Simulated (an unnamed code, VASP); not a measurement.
## One calculation of TaSi2, two programs

Contents of INCAR:

```
SYSTEM = TaSi2
PREC     = Accurate       ! precision mode
ENCUT    = 600            ! plane-wave cutoff, eV
EDIFF    = 1E-6           ! SCF threshold, eV
ISMEAR   = 0              ! smearing method
SIGMA    = 0.1            ! smearing width, eV
LREAL    = .False.        ! projectors in reciprocal space
LASPH    = .True.         ! aspherical terms in the spheres
NELM     = 60             ! most SCF steps
ALGO     = Normal         ! electronic algorithm
ISIF     = 3              ! what is computed and relaxed
LWAVE    = .False.        ! write WAVECAR
LCHARG   = .False.        ! write CHGCAR
GGA      = PS             ! functional
IBRION   = 2              ! ionic algorithm
NSW      = 100            ! ionic steps
EDIFFG   = -0.002         ! ionic threshold
```

KPOINTS

```
Automatic mesh
0
Gamma
  9 9 6
  0 0 0
```

File POSCAR:

```
TaSi2
1.0
    4.7686266500      0.0000000000      0.0000000000
   -2.3843133300      4.1297518200      0.0000000000
    0.0000000000      0.0000000000      6.5214099500
Ta Si
3 6
Direct
    0.0000000000      0.5000000000      0.1666666700
    0.5000000000      0.5000000000      0.8333333300
    0.5000000000      0.0000000000      0.5000000000
    0.8413836500      0.6827673000      0.5000000000
    0.1586163500      0.8413836500      0.8333333300
    0.6827673000      0.8413836500      0.1666666700
    0.1586163500      0.3172327000      0.5000000000
    0.8413836500      0.1586163500      0.8333333300
    0.3172327000      0.1586163500      0.1666666700
```

Input for the unnamed code:

```yaml
crystal:
  lattice:
    - [4.76862665, 0.0, 0.0]
    - [-2.38431333, 4.12975182, 0.0]
    - [0.0, 0.0, 6.52140995]
  atoms:
    - { symbol: Ta, position: [0.0, 0.5, 0.16666667] }
    - { symbol: Ta, position: [0.5, 0.5, 0.83333333] }
    - { symbol: Ta, position: [0.5, 0.0, 0.5] }
    - { symbol: Si, position: [0.84138365, 0.6827673, 0.5] }
    - { symbol: Si, position: [0.15861635, 0.84138365, 0.83333333] }
    - { symbol: Si, position: [0.6827673, 0.84138365, 0.16666667] }
    - { symbol: Si, position: [0.15861635, 0.3172327, 0.5] }
    - { symbol: Si, position: [0.84138365, 0.15861635, 0.83333333] }
    - { symbol: Si, position: [0.3172327, 0.15861635, 0.16666667] }
basis:
  ecutwfc: 420
kpoints:
  mp_grid: { grid: [9, 9, 6] }
hamiltonian:
  xc: pbesol
  pseudopotentials: { kind: paw, paw: { folder: soft_1 } }
scf:
  occupations: { method: gaussian, width: 0.1 }
output:
  forces: true
  stress: true
  eigenvalues: true
relax:
  adjacent_minimum: "off"
  f_tol: 0.002
  max_steps: 80
  cell: { stress_tol: 0.02 }
```

Alike in both runs: task relaxation of cell and atoms; functional PBEsol; k mesh 9 × 9 × 6; occupations gaussian, width 0.1 eV; no spin polarisation.

|  | VASP | unnamed code |
| --- | --- | --- |
| version | VASP 6.6.1 | unnamed code |
| potentials or method | VASP PAW PBE potentials, release 64 (Ta_pv, Si) | scalar-relativistic, plane waves, PAW |
| plane-wave cutoff (eV) | 600 | 420 |
| valence electrons in the cell | 57 | 63 |

VASP gave:

* gap on the k mesh at the Fermi level, each at its own relaxed structure (eV): none
* relaxed volume (Å³/atom): 14.32
* relaxed length of the cell vector where the two differ most in proportion (Å): 6.561

Q: Which values does the unnamed code return?

A: gap on the k mesh at the Fermi level, each at its own relaxed structure (eV): none; relaxed volume (Å³/atom): 14.31; relaxed length of the cell vector where the two differ most in proportion (Å): 6.558.

VASP's potentials were made for PBE, not for PBEsol, and the unnamed code warns of the same on its side. A gap of «none» marks a metal or a gap that the smearing closes. VASP's potentials hold 57 valence electrons a cell and the unnamed code's 63, so a difference there can come from the potentials and not from the codes.

Spin-orbit coupling is off throughout.

Time and hardware:

|  | unnamed code | VASP |
| --- | --- | --- |
| wall time | 7.2 s | not given |
| run on | 8 threads | 1 core |
| processor | Intel Xeon 6975P-C (Granite Rapids) | Intel Xeon 6975P-C (Granite Rapids) |
| launch command | `dft run input.yaml --threads 8 --pin off --max-ram 24576MiB --backend cpu --events-out ev --progress --plain --runs-dir out` | `mpirun -np 1 vasp_std > vasp.out` |

Each time is that of a single run on a shared host, so it is rough. The unnamed code's time covers its whole relaxation, of 5 steps. The unnamed code was a development build. These times show the scale of the cost.
